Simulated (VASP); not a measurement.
Crystal: WCl.

```
W Cl
1.0
     3.76842    0.00000    0.00000
    -1.88421    3.26355    0.00000
     0.00000    0.00000    6.28871
W Cl
2 2
Direct
  0.00000 0.00000 0.00000
  0.00000 0.00000 0.50000
  0.33333 0.66667 0.25000
  0.66667 0.33333 0.75000
```

The cell was generated, and may not be a known phase.

| Property | Result |
| --- | --- |
| Program | VASP 6.6.1 |
| Task | relaxation of cell and atoms |
| Functional | PBE |
| Potentials or basis | VASP PAW PBE potentials, release 64 (W_sv, Cl) |
| Cutoff | 500 eV |
| k mesh | 6 × 6 × 3 |
| Occupations | gaussian, width 0.2 eV |
| Spin | no spin polarisation |

At the start: pressure -14.9 GPa; volume 19.34 Å³/atom.

Question: How do energy, volume and symmetry change on relaxing?

Answer: Over 32 steps the energy falls by 862.3 meV/atom and the volume is 16.18 Å³/atom (-16.3 %); space group P6_3/mmc (No. 194, to 0.1 Å) before and after.

Step by step:
| step | energy change (eV) | largest force (eV/Å) | pressure (GPa) | volume (Å³) |
| --- | --- | --- | --- | --- |
| 1 | 0.0000 | 0.0000 | -14.90 | 77.34 |
| 2 | -0.4927 | 0.0000 | 14.20 | 58.91 |
| 3 | -0.7087 | 0.0000 | -0.69 | 64.54 |
| 4 | -0.7092 | 0.0000 | -0.25 | 64.30 |
| 5 | -0.7090 | 0.0000 | 0.21 | 64.05 |
| 6 | -0.7508 | 0.0000 | 0.26 | 63.64 |
| 7 | -0.9700 | 0.0000 | 1.14 | 62.28 |
| 8 | -1.4811 | 0.0000 | 8.06 | 59.08 |
| 9 | -1.4871 | 0.0000 | 52.68 | 51.10 |
| 10 | -1.9223 | 0.0000 | 23.53 | 55.13 |
| 11 | -1.8980 | 0.0000 | 36.23 | 53.12 |
| 12 | -1.8669 | 0.0000 | 38.25 | 52.84 |
| 13 | -1.8677 | 0.0000 | 38.31 | 52.84 |
| 14 | -1.8702 | 0.0000 | 38.50 | 52.82 |
| 15 | -1.8746 | 0.0000 | 38.92 | 52.79 |
| 16 | -1.8810 | 0.0000 | 39.67 | 52.72 |
| 17 | -1.8833 | 0.0000 | 41.31 | 52.58 |
| 18 | -1.8929 | 0.0000 | 41.13 | 52.61 |
| 19 | -1.9215 | 0.0000 | 40.60 | 52.71 |
| 20 | -1.9776 | 0.0000 | 39.57 | 52.91 |
| 21 | -2.0857 | 0.0000 | 37.52 | 53.31 |
| 22 | -2.2871 | 0.0000 | 33.75 | 54.12 |
| 23 | -2.6406 | 0.0000 | 26.96 | 55.73 |
| 24 | -3.1609 | 0.0000 | 15.17 | 59.01 |
| 25 | -3.4144 | 0.0000 | -1.42 | 65.73 |
| 26 | -3.4394 | 0.0000 | 1.67 | 64.17 |
| 27 | -3.4393 | 0.0000 | 2.17 | 63.93 |
| 28 | -3.4426 | 0.0000 | 1.92 | 63.98 |
| 29 | -3.4475 | 0.0000 | 1.18 | 64.14 |
| 30 | -3.4476 | 0.0000 | 1.06 | 64.17 |
| 31 | -3.4485 | 0.0000 | 0.73 | 64.32 |
| 32 | -3.4493 | 0.0000 | -0.17 | 64.72 |

Final structure:
```
CELL_PARAMETERS angstrom
2.91839 0.00000 0.00000
-1.45920 2.52740 0.00000
0.00000 0.00000 8.77479
ATOMIC_POSITIONS crystal
W 0.00000 0.00000 0.00000
W 0.00000 0.00000 0.50000
Cl 0.33333 0.66667 0.25000
Cl 0.66667 0.33333 0.75000
```

Caveat: the volume moved by over 15 % at a fixed basis, so the end points are rough.

Timing: the PBE cell relaxation behind this (4 atoms in its input) needed 8.9 min on one MPI rank of Intel Xeon 8481C. The command was `mpirun -np 1 vasp_std > vasp.out`. The host was shared, so the time is rough.
